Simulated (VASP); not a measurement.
# S in VASP: single point with LDA

Aim: the single point of S with LDA.

Everything below comes from runs of VASP 6.6.1. Logs are shortened: lines on timing, memory, paths and dates and some standing lists are left out, and cuts for length are marked.

### 1 The cell of the first run

The cell holds a slab with vacuum, 4 atoms: a = 3.185 Å, b = 3.185 Å, c = 21.671 Å, α = 90.00°, β = 90.00°, γ = 120.00°.

### 2 Single point, LDA

INCAR

```
SYSTEM = S
PREC = Accurate
ENCUT = 500
EDIFF = 1E-6
ISMEAR = -1
SIGMA = 0.1
LREAL = .False.
LASPH = .True.
NELM = 120
ALGO = Normal
ISIF = 2
LWAVE = .False.
LCHARG = .False.
GGA = CA
NBANDS = 20
GGA_COMPAT = .False.
```

KPOINTS

```
Automatic mesh
0
Gamma
  8 8 1
  0 0 0
```

POSCAR

```
S
1.0
    3.1845414600      0.0000000000      0.0000000000
   -1.5922707300      2.7578938000      0.0000000000
    0.0000000000      0.0000000000     21.6705347200
S
4
Direct
    0.3333333333      0.6666666667      0.2203746100
    0.6666666667      0.3333333333      0.9227490000
    0.3333333333      0.6666666667      0.0772510000
    0.6666666667      0.3333333333      0.7796253900
```

Potentials or basis: VASP PAW LDA potentials, release 64 (S).

Started as:

```bash
> cat potpaw_LDA.64/S/POTCAR > POTCAR
> mpirun -np 1 vasp_std > vasp.out
```

OUTCAR:

```text
SYSTEM = S
   PREC = Accurate
   ENCUT = 500
   EDIFF = 1E-6
   ISMEAR = -1
   LREAL = .False.
   LASPH = .True.
   NELM = 120
   ISIF = 2
   GGA = CA

 ion  position               nearest neighbor table
   1  0.333  0.667  0.220-
   2  0.667  0.333  0.923-
   3  0.333  0.667  0.077-
   4  0.667  0.333  0.780-

  LATTYP: Found a hexagonal cell.
 ALAT       =     3.1845414600
 C/A-ratio  =     6.8049152420

  Lattice vectors:

 A1 = (   3.1845414600,   0.0000000000,   0.0000000000)
 A2 = (  -1.5922707300,   2.7578938000,   0.0000000000)
 A3 = (   0.0000000000,   0.0000000000,  21.6705347200)

Analysis of symmetry for initial positions (statically):
=====================================================================
 Subroutine PRICEL returns:
 Original cell was already a primitive cell.

 Routine SETGRP: Setting up the symmetry group for a
 hexagonal supercell.

 Subroutine GETGRP returns: Found 12 space group operations
 (whereof 12 operations were pure point group operations)
 out of a pool of 24 trial point group operations.

The static configuration has the point symmetry D_3d.

Analysis of symmetry for dynamics (positions and initial velocities):
=====================================================================
 Subroutine PRICEL returns:
 Original cell was already a primitive cell.

 Routine SETGRP: Setting up the symmetry group for a
 hexagonal supercell.

 Subroutine GETGRP returns: Found 12 space group operations
 (whereof 12 operations were pure point group operations)
 out of a pool of 24 trial point group operations.

The dynamic configuration has the point symmetry D_3d.

 Subroutine INISYM returns: Found 12 space group operations
 (whereof 12 operations are pure point group operations),
 and found     1 'primitive' translations

----------------------------------------------------------------------------------------

                                     Primitive cell

  volume of cell :     190.3242

  direct lattice vectors                    reciprocal lattice vectors
     3.184541460  0.000000000  0.000000000     0.314016951  0.181297772  0.000000000
    -1.592270730  2.757893800  0.000000000     0.000000000  0.362595543  0.000000000
     0.000000000  0.000000000 21.670534720     0.000000000  0.000000000  0.046145608

  length of vectors
     3.184541460  3.184541457 21.670534720     0.362595543  0.362595543  0.046145608

  position of ions in fractional coordinates (direct lattice)
     0.333333333  0.666666667  0.220374610
     0.666666667  0.333333333  0.922749000
     0.333333333  0.666666667  0.077251000
     0.666666667  0.333333333  0.779625390

  ion indices of the primitive-cell ions
   primitive index   ion index
                 1           1
                 2           2
                 3           3
                 4           4

----------------------------------------------------------------------------------------

 KPOINTS: Automatic mesh

Automatic generation of k-mesh.
 Grid dimensions read from file:
 generate k-points for:    8    8    1

 Generating k-lattice:

  Cartesian coordinates                     Fractional coordinates (reciprocal lattice)
     0.039252119  0.022662221  0.000000000     0.125000000  0.000000000  0.000000000
     0.000000000  0.045324443  0.000000000     0.000000000  0.125000000  0.000000000
     0.000000000  0.000000000  0.046145608     0.000000000  0.000000000  1.000000000

  Length of vectors
     0.045324443  0.045324443  0.046145608

  Shift w.r.t. Gamma in fractional coordinates (k-lattice)
     0.000000000  0.000000000  0.000000000

 Subroutine IBZKPT returns following result:
 ===========================================

 Found     10 irreducible k-points:

 Following reciprocal coordinates:
            Coordinates               Weight
  0.000000  0.000000  0.000000      1.000000
  0.125000  0.000000  0.000000      6.000000
  0.250000  0.000000  0.000000      6.000000
  0.375000  0.000000  0.000000      6.000000
  0.500000  0.000000  0.000000      3.000000
  0.125000  0.125000  0.000000      6.000000
  0.250000  0.125000  0.000000     12.000000
  0.375000  0.125000  0.000000     12.000000
  0.250000  0.250000  0.000000      6.000000
  0.375000  0.250000  0.000000      6.000000
   k-points           NKPTS =     10   k-points in BZ     NKDIM =     10   number of bands    NBANDS=     20
   number of dos      NEDOS =    301   number of ions     NIONS =      4
   total plane-waves  NPLWV =  92160
   dimension x,y,z NGX =    24 NGY =   24 NGZ =  160
   dimension x,y,z NGXF=    48 NGYF=   48 NGZF=  320
   ions per type =               4
   NGX,Y,Z   is equivalent  to a cutoff of  12.53, 12.53, 12.27 a.u.
   NGXF,Y,Z  is equivalent  to a cutoff of  25.06, 25.06, 24.55 a.u.
 SYSTEM =  S
   PREC   = accura    normal or accurate (medium, high low for compatibility)
   ISTART =      0    job   : 0-new  1-cont  2-samecut
   ICHARG =      2    charge: 1-file 2-atom 10-const
   ISPIN  =      1    spin polarized calculation?
   LNONCOLLINEAR =      F non collinear calculations
   LSORBIT =      F    spin-orbit coupling
   LASPH  =      T    aspherical Exc in radial PAW
   ENCUT  =  500.0 eV  36.75 Ry    6.06 a.u.   5.81  5.81 39.51*2*pi/ulx,y,z
   NELM   =    120;   NELMIN=  2; NELMDL= -5     # of ELM steps
   EDIFF  = 0.1E-05   stopping-criterion for ELM
   LREAL  =      F    real-space projection
   EDIFFG = 0.1E-04   stopping-criterion for IOM
   NSW    =      0    number of steps for IOM
   IBRION =     -1    ionic relax: 0-MD 1-quasi-New 2-CG
   NFREE  =      0    steps in history (QN), initial steepest desc. (CG)
   ISIF   =      2    stress and relaxation
   ISYM   =      2    0-nonsym 1-usesym 2-fastsym
   POTIM  = 0.5000    time-step for ionic-motion
   TEBEG  =    0.0;   TEEND  =   0.0 temperature during run
   PSTRESS=    0.0 pullay stress
   NELECT =      24.0000    total number of electrons
   NUPDOWN=      -1.0000    fix difference up-down
   EMIN   =  10.00;   EMAX   =-10.00  energy-range for DOS
   EFERMI =   0.00;   METHOD = LEGACY
   ISMEAR =    -1;   SIGMA  =   0.10  broadening in eV -4-tet -1-fermi 0-gaus
   EFERMI_NEDOS =   21; number of points for ismear=-14 and -15
   IALGO  =     38    algorithm
   IMIX   =      4    mixing-type and parameters
     AMIX     =   0.40;   BMIX     =  1.00
     AMIX_MAG =   1.60;   BMIX_MAG =  1.00
  volume/ion in A,a.u.               =      47.58       321.09
  Fermi-wavevector in a.u.,A,eV,Ry     =   0.820945  1.551360  9.169648  0.673950
  Thomas-Fermi vector in A             =   1.932017
   LORBIT       =      0    0 simple, 1 ext, 2 COOP (PROOUT), +10 PAW based schemes
   GGA     = CA    functional components
   LHFCALC =     F    Hartree Fock is set to
   AEXX    =    0.0000 exact exchange contribution
   IVDW    =     0    specifies the selected vdW correction
   LEPSILON=     F    determine dielectric tensor
   LRPA    =     F    only Hartree local field effects (RPA)
 non-spin polarized calculation
  energy-cutoff  :      500.00
  volume of cell :      190.32
 maximum number of plane-waves:      4850
 NGX is ok and might be reduce to    24

 number of electron      24.0000007 magnetization

 Free energy of the ion-electron system (eV)
  ---------------------------------------------------
  ext. energy  EPLUGINS =         0.00000000
  ---------------------------------------------------
  free energy    TOTEN  =       -11.20179575 eV

  energy without entropy =      -10.98649305  energy(sigma->0) =      -11.09414440

 E-fermi :  -2.0970     XC(G=0):  -5.6614

 val. band max:       -2.1106777524   @ k =   0.1250   0.1250   0.0000
 cond. band min:      -2.0226433281   @ k =   0.2500   0.0000   0.0000
 fundamental gap:      0.0880344244
 Fermi energy:        -2.0970184952

 k-point     1 :       0.0000    0.0000    0.0000
  band No.  band energies     occupation
      1     -14.8964      2.00000
      2     -14.7598      2.00000
      3     -14.3631      2.00000
      4     -14.2263      2.00000
      5      -5.5518      2.00000
      6      -4.9049      2.00000
[... 12 lines left out ...]
     19       5.1173      0.00000
     20       6.2235      0.00000

 k-point     2 :       0.1250    0.0000    0.0000
  band No.  band energies     occupation
      1     -14.7144      2.00000
      2     -14.5821      2.00000
      3     -14.1864      2.00000
      4     -14.0546      2.00000
      5      -5.3598      2.00000
      6      -4.7356      2.00000
[... 12 lines left out ...]
     19       5.4542      0.00000
     20       6.4957      0.00000

 k-point     3 :       0.2500    0.0000    0.0000
  band No.  band energies     occupation
      1     -14.2183      2.00000
      2     -14.1014      2.00000
      3     -13.7064      2.00000
      4     -13.5918      2.00000
      5      -4.8363      2.00000
      6      -4.3014      2.00000
[... 12 lines left out ...]
     19       6.2359      0.00000
     20       6.5292      0.00000

 k-point     4 :       0.3750    0.0000    0.0000
  band No.  band energies     occupation
      1     -13.6002      2.00000
      2     -13.5168      2.00000
      3     -13.1141      2.00000
      4     -13.0346      2.00000
      5      -5.2424      2.00000
      6      -5.1565      2.00000
[... 12 lines left out ...]
     19       5.9267      0.00000
     20       6.0289      0.00000

 k-point     5 :       0.5000    0.0000    0.0000
  band No.  band energies     occupation
      1     -13.2803      2.00000
      2     -13.2332      2.00000
      3     -12.8115      2.00000
      4     -12.7674      2.00000
      5      -5.9087      2.00000
      6      -5.8242      2.00000
[... 12 lines left out ...]
     19       5.6670      0.00000
     20       5.8045      0.00000

 k-point     6 :       0.1250    0.1250    0.0000
  band No.  band energies     occupation
      1     -14.3740      2.00000
      2     -14.2516      2.00000
      3     -13.8567      2.00000
      4     -13.7359      2.00000
      5      -4.9999      2.00000
      6      -4.4284      2.00000
[... 12 lines left out ...]
     19       6.0416      0.00000
     20       6.8443      0.00000

 k-point     7 :       0.2500    0.1250    0.0000
  band No.  band energies     occupation
      1     -13.8045      2.00000
      2     -13.7063      2.00000
      3     -13.3086      2.00000
      4     -13.2141      2.00000
      5      -4.5182      2.00000
      6      -4.4815      2.00000
[... 12 lines left out ...]
     19       5.9728      0.00000
     20       6.2493      0.00000

 k-point     8 :       0.3750    0.1250    0.0000
  band No.  band energies     occupation
      1     -13.2984      2.00000
      2     -13.2433      2.00000
      3     -12.8275      2.00000
      4     -12.7759      2.00000
      5      -5.5803      2.00000
      6      -5.4988      2.00000
[... 12 lines left out ...]
     19       6.5620      0.00000
     20       6.8364      0.00000

 k-point     9 :       0.2500    0.2500    0.0000
  band No.  band energies     occupation
      1     -13.3157      2.00000
      2     -13.2539      2.00000
      3     -12.8428      2.00000
      4     -12.7848      2.00000
      5      -5.0465      2.00000
      6      -5.0203      2.00000
[... 12 lines left out ...]
     19       6.7524      0.00000
     20       6.9294      0.00000

 k-point    10 :       0.3750    0.2500    0.0000
  band No.  band energies     occupation
      1     -13.0745      2.00000
      2     -13.0519      2.00000
      3     -12.6152      2.00000
      4     -12.5942      2.00000
      5      -5.2348      2.00000
      6      -5.1543      2.00000
[... 12 lines left out ...]
     19       6.5752      0.00000
     20       7.0277      0.00000

------------------------ aborting loop because EDIFF is reached ----------------------------------------

  FORCE on cell =-STRESS in cart. coord.  units (eV):
  Direction    XX          YY          ZZ          XY          YZ          ZX
  --------------------------------------------------------------------------------------
  -------------------------------------------------------------------------------------
  Total      -12.1930451    -12.1930450     -7.7513342      0.0000000      0.0000000      0.0000000
  in kB     -102.6428467   -102.6428464    -65.2518713      0.0000000      0.0000000      0.0000000
  external PRESSURE =     -90.1791881 kB  Pullay stress =       0.0000000 kB

 VOLUME and BASIS-vectors are now :
 -----------------------------------------------------------------------------
  energy-cutoff  :      500.00
  volume of cell :      190.32
      direct lattice vectors                 reciprocal lattice vectors
     3.184541460  0.000000000  0.000000000     0.314016951  0.181297772  0.000000000
    -1.592270730  2.757893800  0.000000000     0.000000000  0.362595543  0.000000000
     0.000000000  0.000000000 21.670534720     0.000000000  0.000000000  0.046145608

 POSITION                                       TOTAL-FORCE (eV/Angst)
 -----------------------------------------------------------------------------------
     -0.00000      1.83860      4.77564         0.000000     -0.000000     -1.070846
      1.59227      0.91930     19.99646         0.000000      0.000000     -0.745113
     -0.00000      1.83860      1.67407        -0.000000     -0.000000      0.745113
      1.59227      0.91930     16.89490        -0.000000      0.000000      1.070846
 -----------------------------------------------------------------------------------
    total drift:                               -0.000000      0.000000      0.000000

  FREE ENERGIE OF THE ION-ELECTRON SYSTEM (eV)
  ---------------------------------------------------
  free  energy   TOTEN  =       -11.2017957504 eV

  energy  without entropy=      -10.9864930465  energy(sigma->0) =      -11.09414440
```

It took 23 s on 1 thread of Intel Xeon 8481C, shared host; peak memory 0.22 GiB.

Results:

| Item | Value |
| --- | --- |
| Free energy | -11.2018 eV |
| Largest force | 1.071 eV/Å |
| Band gap on the k mesh | zero (bands 12 and 13 overlap by 2.71 eV) |

Forces in eV/Å, atoms in the order of the input:
```
S    0.000  0.000 -1.071
S    0.000  0.000 -0.745
S    0.000  0.000  0.745
S    0.000  0.000  1.071
```

Levels at points of the mesh, in eV from the Fermi level:
```
           k point  band 7  band 8  band 9  band 10  band 11  band 12  band 13  band 14  band 15  band 16
(0.00, 0.00, 0.00)   -1.28   -0.38    1.37     1.37     1.41     1.41     1.63     1.63     1.66     1.66
(0.50, 0.00, 0.00)   -3.29   -3.21   -1.64    -1.43     0.16     0.22     0.25     0.48     0.49     0.57
```

Caveat: there is no dipole correction, which matters where the two faces differ.

The gap in the log of VASP goes by the Fermi energy; the results here count the filled bands.